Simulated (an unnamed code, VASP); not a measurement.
# Y in VASP and in the unnamed code

```xyz
1
Lattice="0.0000 2.5844 2.4850 2.5844 0.0000 2.4850 2.5844 2.5844 0.0000" Properties=species:S:1:pos:R:3 pbc="T T T"
Y     0.0000    0.0000    0.0000
```

Change from the starting cell: strain +0.040 along x and y, +0.000 along z, atoms carried along.

Alike in both runs: task single point; functional r2SCAN; k mesh 16 × 16 × 16; occupations gaussian, width 0.15 eV; no spin polarisation.

```csv
,VASP,unnamed code
version,VASP 6.6.1,unnamed code
potentials or method,"VASP PAW PBE potentials, release 64 (Y_sv)","scalar-relativistic, plane waves, PAW"
plane-wave cutoff (eV),520,500
valence electrons in the cell,11,11
```

```tsv
	VASP	unnamed code	unnamed code less VASP
gap on the k mesh at the Fermi level (eV)	none	none	-
pressure (GPa)	0.1	0.0	-0.07
traceless stress, the component that is largest in VASP (GPa)	0.41	0.42	+0.007
```

VASP's potentials were made for PBE, not for r2SCAN. A gap of «none» marks a metal or a gap that the smearing closes.

Cost of the runs:

|  | VASP | unnamed code |
| --- | --- | --- |
| wall time | not given | 18 s |
| run on | 1 core | 1 thread |
| processor | Intel Xeon 6975P-C (Granite Rapids) | Arm Neoverse V1 |
| launch command | `mpirun -np 1 vasp_std > vasp.out` | `dft run input.yaml --threads 1 --pin off --max-ram 2560MiB --backend cpu --events-out ev --progress --plain --runs-dir out` |

Each time is that of a single run on a host shared with other jobs, which can slow it. A run may also have computed things that aren't shown. The unnamed code was a development build. These times show the scale of the cost.
